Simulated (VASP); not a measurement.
## Li2ZnO2: relaxation of cell and atoms with PBE

The system is Li2ZnO2.

```
Li Zn O
1.0
     4.64297   -0.00843    0.06738
    -0.00843    4.52432    0.03106
     0.06738    0.03106    4.61204
Li Zn O
4 2 4
Direct
  0.22475 0.22927 0.26666
  0.71237 0.79912 0.24491
  0.74355 0.22692 0.72020
  0.26035 0.72722 0.79004
  0.98868 0.02831 0.97341
  0.53691 0.55150 0.51375
  0.75582 0.72696 0.74366
  0.29792 0.23099 0.75005
  0.24290 0.74154 0.27447
  0.73676 0.23817 0.22286
```

```
Program                : VASP 6.6.1
Task                   : relaxation of cell and atoms
Functional             : PBE
Potentials or basis    : VASP PAW PBE potentials, release 64 (Li_sv, Zn, O)
Cutoff                 : 600 eV
k mesh                 : 4 × 4 × 4
Occupations            : gaussian, width 0.1 eV
Spin                   : no spin polarisation
Dipole correction      : no
Further INCAR settings : ALGO = Normal; EDIFF = 1e-07; IBRION = 2; EDIFFG = -0.025; NSW = 80; ISIF = 3
```

```yaml
Relaxed_volume: 11.36 Å³/atom
Relaxed_cell: a = 4.843 Å, b = 5.059 Å, c = 4.836 Å, α = 100.99°, β = 97.78°, γ = 79.01°
Space_group_after_relaxing_to_0.1_Å: Cm (No. 8)
Energy_gained_by_relaxing: 766.8 meV/atom
Ionic_steps: 56
Pressure_after_relaxing: 0.0 GPa
Largest_force_after_relaxing: 0.021 eV/Å
Band_gap_on_the_k_mesh: 1.90 eV
```

Forces on the atoms (eV/Å):
```
Li   0.001 -0.001  0.001
Li  -0.010 -0.001  0.002
Li   0.000  0.002  0.002
Li   0.005  0.003  0.007
Zn   0.007  0.010 -0.017
Zn   0.002 -0.008  0.000
O    0.006 -0.001  0.000
O   -0.011 -0.005  0.014
O    0.003  0.000 -0.005
O   -0.003  0.000 -0.004
```

The path:
```csv
step,energy change (eV),largest force (eV/Å),pressure (GPa),volume (Å³)
1,0.0000,6.0097,11.25,96.86
3,-1.2821,1.0811,0.50,103.99
5,-1.5646,1.0941,-1.00,105.65
7,-1.8286,3.9952,-1.02,112.51
9,-2.3394,2.6076,-2.64,109.51
11,-3.1877,2.4587,-0.67,110.06
13,-3.3075,2.2767,0.61,110.25
15,-4.4439,1.5981,-0.28,111.08
17,-4.8446,1.9889,0.65,111.72
19,-5.3746,1.0918,-0.69,113.42
21,-5.8407,1.0393,0.70,112.54
23,-6.0147,0.7051,0.05,113.49
25,-6.1561,0.9365,-0.86,114.37
27,-6.3596,1.8395,1.63,112.92
29,-6.4854,1.6502,1.46,112.87
31,-6.7331,1.6300,0.11,112.47
33,-6.7720,1.4899,0.32,112.58
35,-7.1266,1.4971,-1.52,112.86
37,-7.3145,1.1399,0.86,111.20
39,-7.4751,0.6815,1.48,111.42
41,-7.5894,0.3225,-1.22,114.55
43,-7.6301,0.2791,0.29,112.75
45,-7.6478,0.2770,0.40,112.74
47,-7.6589,0.2049,-0.24,113.53
49,-7.6645,0.1672,-0.07,113.58
51,-7.6665,0.0735,0.05,113.50
53,-7.6675,0.0405,0.03,113.56
55,-7.6678,0.0306,-0.05,113.62
56,-7.6679,0.0209,-0.01,113.57
```

Final structure:
```
Li Zn O
1.0
     4.81574    0.43942   -0.26514
     0.48765    5.01582   -0.44020
    -0.35087   -0.47484    4.80001
Li Zn O
4 2 4
Direct
  0.09236 0.99085 0.51606
  0.58473 0.99097 0.00742
  0.55992 0.10330 0.54018
  0.19223 0.59367 0.90629
  0.06454 0.12683 0.03686
  0.68382 0.59907 0.41560
  0.86512 0.82766 0.73258
  0.29546 0.22124 0.80463
  0.36717 0.82757 0.23455
  0.79465 0.21884 0.30583
```

Levels at points of the mesh, in eV from the valence-band top:
| k point | band 26 | band 27 | band 28 | band 29 | band 30 | band 31 | band 32 | band 33 | band 34 | band 35 |
| --- | --- | --- | --- | --- | --- | --- | --- | --- | --- | --- |
| (0.00, 0.00, 0.00) | -1.26 | -0.98 | -0.91 | -0.40 | 0.00 | 1.90 | 4.75 | 5.64 | 5.69 | 8.39 |
| (0.50, 0.00, 0.00) | -1.38 | -0.99 | -0.66 | -0.47 | -0.31 | 3.57 | 4.12 | 6.19 | 7.25 | 8.11 |
| (0.00, 0.50, 0.00) | -1.21 | -1.07 | -0.91 | -0.64 | -0.41 | 3.70 | 4.56 | 5.16 | 6.22 | 8.49 |
| (0.50, 0.50, 0.00) | -1.13 | -1.02 | -0.89 | -0.45 | -0.29 | 4.22 | 4.67 | 6.03 | 7.19 | 7.88 |
| (0.00, 0.00, 0.50) | -1.38 | -1.00 | -0.66 | -0.47 | -0.31 | 3.57 | 4.13 | 6.19 | 7.25 | 8.10 |
| (0.50, 0.00, 0.50) | -0.96 | -0.83 | -0.76 | -0.71 | -0.18 | 4.51 | 4.97 | 5.77 | 6.21 | 8.16 |
| (0.00, 0.50, 0.50) | -1.13 | -1.02 | -0.90 | -0.44 | -0.29 | 4.22 | 4.67 | 6.03 | 7.19 | 7.88 |
| (0.50, 0.50, 0.50) | -0.84 | -0.68 | -0.46 | -0.42 | -0.21 | 3.94 | 4.63 | 7.06 | 7.15 | 7.69 |

It took 61 min on 1 thread of AMD EPYC 9R45 96-Core Processor (Zen 5), with other jobs on the host, peak memory 0.31 GiB.

Caveat: the cutoff is under 1.25 times the usual one of these potentials, so pressure, stress and relaxed cells hold a basis-set (Pulay) error; the volume moved by over 15 % at a fixed basis, so the end points are rough.
